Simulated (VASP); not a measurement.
# KTaO3 (Pm-3m) in VASP: a series of runs, part 2 of 2

VASP 6.6.1.

## (5) Single point, PBEsol

The input, INCAR:

```
SYSTEM = KTaO3
PREC = Accurate
ENCUT = 600
EDIFF = 1E-6
ISMEAR = 0
SIGMA = 0.01
LREAL = .FALSE.
LASPH = .TRUE.
NELM = 120
ALGO = Normal
ISIF = 2
LWAVE = .FALSE.
LCHARG = .TRUE.
GGA = PS
LELF = .TRUE.
LVHAR = .TRUE.
NBANDS = 27
GGA_COMPAT = .FALSE.
```

The input, KPOINTS:

```
Automatic mesh
0
G
  4 4 4
  0 0 0
```

The input, POSCAR:

```
KTaO3
1.0
    3.9901309586      0.0000000000      0.0000000000
    0.0000000000      3.9901309586      0.0000000000
    0.0000000000      0.0000000000      3.9901309586
K Ta O
1 1 3
Direct
    0.5000000000      0.5000000000      0.5000000000
    0.0000000000      0.0000000000      0.0000000000
    0.5000000000      0.0000000000      0.0000000000
    0.0000000000      0.5000000000      0.0000000000
    0.0000000000      0.0000000000      0.5000000000
```

Potentials or basis: VASP PAW PBE potentials, release 64 (K_sv, Ta_pv, O).

Run with:

```sh
$ cat potpaw_PBE.64/K_sv/POTCAR potpaw_PBE.64/Ta_pv/POTCAR potpaw_PBE.64/O/POTCAR > POTCAR
$ mpirun -np 1 vasp_std > vasp.out
```

OUTCAR:

```text
SYSTEM = KTaO3
   PREC = Accurate
   ENCUT = 600
   EDIFF = 1E-6
   ISMEAR = 0
   LREAL = .FALSE.
   LASPH = .TRUE.
   NELM = 120
   ISIF = 2
   GGA = PS

 ion  position               nearest neighbor table
   1  0.500  0.500  0.500-   3 2.82   4 2.82   5 2.82   3 2.82   4 2.82   3 2.82   5 2.82   3 2.82
                             4 2.82   5 2.82   4 2.82   5 2.82   2 3.46   2 3.46   2 3.46   2 3.46
   2  0.000  0.000  0.000-   3 2.00   4 2.00   5 2.00   5 2.00   4 2.00   3 2.00   1 3.46   1 3.46
                             1 3.46   1 3.46   1 3.46   1 3.46   1 3.46   1 3.46
   3  0.500  0.000  0.000-   2 2.00   2 2.00   1 2.82   1 2.82   1 2.82   1 2.82
   4  0.000  0.500  0.000-   2 2.00   2 2.00   1 2.82   1 2.82   1 2.82   1 2.82
   5  0.000  0.000  0.500-   2 2.00   2 2.00   1 2.82   1 2.82   1 2.82   1 2.82

  LATTYP: Found a simple cubic cell.
 ALAT       =     3.9901309586

  Lattice vectors:

 A1 = (   3.9901309586,   0.0000000000,   0.0000000000)
 A2 = (   0.0000000000,   3.9901309586,   0.0000000000)
 A3 = (   0.0000000000,   0.0000000000,   3.9901309586)

Analysis of symmetry for initial positions (statically):
=====================================================================
[... 167 lines left out ...]
 cond. band min:       3.7234063843   @ k =   0.0000   0.0000   0.0000
 fundamental gap:      2.0647603338
 Fermi energy:         1.7533963911

 k-point     1 :       0.0000    0.0000    0.0000
  band No.  band energies     occupation
      1     -32.4380      2.00000
      2     -32.4380      2.00000
      3     -32.4380      2.00000
      4     -25.4631      2.00000
      5     -15.8231      2.00000
      6     -15.0958      2.00000
[... 289 lines left out ...]
     26      12.3020      0.00000
     27      13.8453      0.00000

------------------------ aborting loop because EDIFF is reached ----------------------------------------

  FORCE on cell =-STRESS in cart. coord.  units (eV):
  Direction    XX          YY          ZZ          XY          YZ          ZX
  --------------------------------------------------------------------------------------
  -------------------------------------------------------------------------------------
  Total       -0.0449979     -0.0449979     -0.0449979      0.0000000      0.0000000      0.0000000
  in kB       -1.1348573     -1.1348573     -1.1348573      0.0000000      0.0000000      0.0000000
  external PRESSURE =      -1.1348573 kB  Pullay stress =       0.0000000 kB

 VOLUME and BASIS-vectors are now :
 -----------------------------------------------------------------------------
  energy-cutoff  :      600.00
  volume of cell :       63.53
      direct lattice vectors                 reciprocal lattice vectors
     3.990130959  0.000000000  0.000000000     0.250618341  0.000000000  0.000000000
     0.000000000  3.990130959  0.000000000     0.000000000  0.250618341  0.000000000
     0.000000000  0.000000000  3.990130959     0.000000000  0.000000000  0.250618341

 POSITION                                       TOTAL-FORCE (eV/Angst)
 -----------------------------------------------------------------------------------
      1.99507      1.99507      1.99507         0.000000      0.000000      0.000000
      0.00000      0.00000      0.00000         0.000000      0.000000      0.000000
      1.99507      0.00000      0.00000         0.000000      0.000000      0.000000
      0.00000      1.99507      0.00000         0.000000      0.000000      0.000000
      0.00000      0.00000      1.99507         0.000000      0.000000      0.000000
 -----------------------------------------------------------------------------------
    total drift:                                0.000000      0.000000     -0.000000

  FREE ENERGIE OF THE ION-ELECTRON SYSTEM (eV)
  ---------------------------------------------------
  free  energy   TOTEN  =       -42.9020254152 eV

  energy  without entropy=      -42.9020254152  energy(sigma->0) =      -42.90202542
```

Run time: 30 s. Hardware: 1 thread of Intel Xeon 8259CL, shared host; peak memory 0.19 GiB.

Results:

```
Free energy            : -42.9020 eV
Pressure               : -0.1 GPa
Band gap on the k mesh : 2.06 eV (least direct gap 2.69 eV)
```

Levels at points of the mesh, in eV from the valence-band top:
| k point | band 15 | band 16 | band 17 | band 18 | band 19 | band 20 | band 21 | band 22 | band 23 | band 24 |
| --- | --- | --- | --- | --- | --- | --- | --- | --- | --- | --- |
| (0.00, 0.00, 0.00) | -1.07 | -1.07 | -0.62 | -0.62 | -0.62 | 2.06 | 2.06 | 2.06 | 6.43 | 6.72 |
| (0.50, 0.00, 0.00) | -2.35 | -2.18 | -1.54 | -0.85 | -0.85 | 2.23 | 4.96 | 4.96 | 6.76 | 8.36 |
| (0.50, 0.50, 0.00) | -2.88 | -1.67 | -1.45 | -1.45 | -0.04 | 5.00 | 5.00 | 6.28 | 7.60 | 10.02 |
| (0.50, 0.50, 0.50) | -3.95 | -3.95 | 0.00 | 0.00 | 0.00 | 6.42 | 6.42 | 6.42 | 8.79 | 8.79 |

Caveat: the PAW data sets were made with another functional, which shifts forces and pressure a little; spin-orbit coupling is left out, which moves the levels of the heavy elements.

## (6) Single point, PBEsol

The input, INCAR:

```
SYSTEM = KTaO3
PREC = Accurate
ENCUT = 600
EDIFF = 1E-6
ISMEAR = -1
SIGMA = 0.5
LREAL = .FALSE.
LASPH = .TRUE.
NELM = 120
ALGO = Normal
ISIF = 2
LWAVE = .FALSE.
LCHARG = .FALSE.
GGA = PS
NBANDS = 27
GGA_COMPAT = .FALSE.
```

KPOINTS is that of step 5.

POSCAR is that of step 5.

Potentials or basis: VASP PAW PBE potentials, release 64 (K_sv, Ta_pv, O).

Run with:

```sh
$ cat potpaw_PBE.64/K_sv/POTCAR potpaw_PBE.64/Ta_pv/POTCAR potpaw_PBE.64/O/POTCAR > POTCAR
$ mpirun -np 1 vasp_std > vasp.out
```

Run time: 34 s. Hardware: 1 thread of Intel Xeon 8259CL, shared host; peak memory 0.18 GiB.

The run converged. Its results:

| Item | Value |
| --- | --- |
| Free energy | -42.9928 eV |
| Pressure | 0.6 GPa |
| Band gap on the k mesh | 2.18 eV (least direct gap 2.79 eV) |

Levels at points of the mesh, in eV from the valence-band top:
| k point | band 17 | band 18 | band 19 | band 20 | band 21 | band 22 |
| --- | --- | --- | --- | --- | --- | --- |
| (0.00, 0.00, 0.00) | -0.61 | -0.61 | -0.61 | 2.18 | 2.18 | 2.18 |
| (0.50, 0.00, 0.00) | -1.54 | -0.84 | -0.84 | 2.34 | 5.05 | 5.05 |
| (0.50, 0.50, 0.00) | -1.44 | -1.44 | -0.04 | 5.09 | 5.09 | 6.39 |
| (0.50, 0.50, 0.50) | 0.00 | 0.00 | 0.00 | 6.53 | 6.53 | 6.53 |

Caveat: so wide a smearing shifts energies and pressures; the PAW data sets were made with another functional, which shifts forces and pressure a little; spin-orbit coupling is left out, which moves the levels of the heavy elements.

## (7) Overview

```tsv
k mesh	smearing	gap on the mesh (eV)	pressure (GPa)
3 × 3 × 3	gaussian 0.01 eV	2.30	0.1
4 × 4 × 4	gaussian 0.01 eV	2.06	-0.1
4 × 4 × 4	methfessel-paxton 0.5 eV	2.07	-0.2
4 × 4 × 4	fermi-dirac 0.5 eV	2.18	0.6
```

Alike in all rows: task single point; level PBEsol; potentials or basis VASP PAW PBE potentials, release 64 (K_sv, Ta_pv, O); no spin polarisation; cell as given; cutoff (eV) 600.

Caveats: some runs use coarse meshes; the PAW data sets were made with another functional, which shifts forces and pressure a little; spin-orbit coupling is left out, which moves the levels of the heavy elements; an odd mesh through Γ misses points on the zone boundary, where band edges can lie (at least some runs); so wide a smearing shifts energies and pressures (at least some runs).

Total energies depend on the potentials used, so only differences within one code and one set of settings carry meaning.
